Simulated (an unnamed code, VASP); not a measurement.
**BAs in VASP and in the unnamed code**

```
B As
1.0
     0.00000    2.52360    2.52360
     2.52360    0.00000    2.52360
     2.52360    2.52360    0.00000
B As
1 1
Direct
  0.00000 0.00000 0.00000
  0.25000 0.25000 0.25000
```

Alike in both runs: task single point; functional PBEsol; k mesh 6 × 6 × 6; occupations gaussian, width 0.05 eV; no spin polarisation.

|  | VASP | unnamed code |
| --- | --- | --- |
| version | VASP 6.6.1 | unnamed code |
| potentials or method | VASP PAW PBE potentials, release 64 (B, As) | scalar-relativistic, plane waves, PAW |
| plane-wave cutoff (eV) | 500 | 420 |
| valence electrons in the cell | 8 | 18 |

The unnamed code gave:

```
gap on the k mesh at the Fermi level (eV) : 1.31
least direct gap on the mesh (eV)         : 2.69
pressure (GPa)                            : -16.8
```

Question: What did VASP give for the same quantities?

Answer: gap on the k mesh at the Fermi level (eV): 1.30; least direct gap on the mesh (eV): 2.71; pressure (GPa): -16.4.

VASP's potentials were made for PBE, not for PBEsol. VASP's potentials hold 8 valence electrons a cell and the unnamed code's 18, so a difference there can come from the potentials and not from the codes.

Run times:

- unnamed code: 0.92 s of wall time on 1 thread of an Intel Xeon Platinum 8375C (Ice Lake), started by `dft run input.yaml --threads 1 --pin off --max-ram 1228MiB --backend cpu --events-out ev --progress --plain --runs-dir out`.

Each run was timed once on a shared host, so it is rough. A time includes anything else that the run computed. The unnamed code was a development build. These times show the scale of the cost.
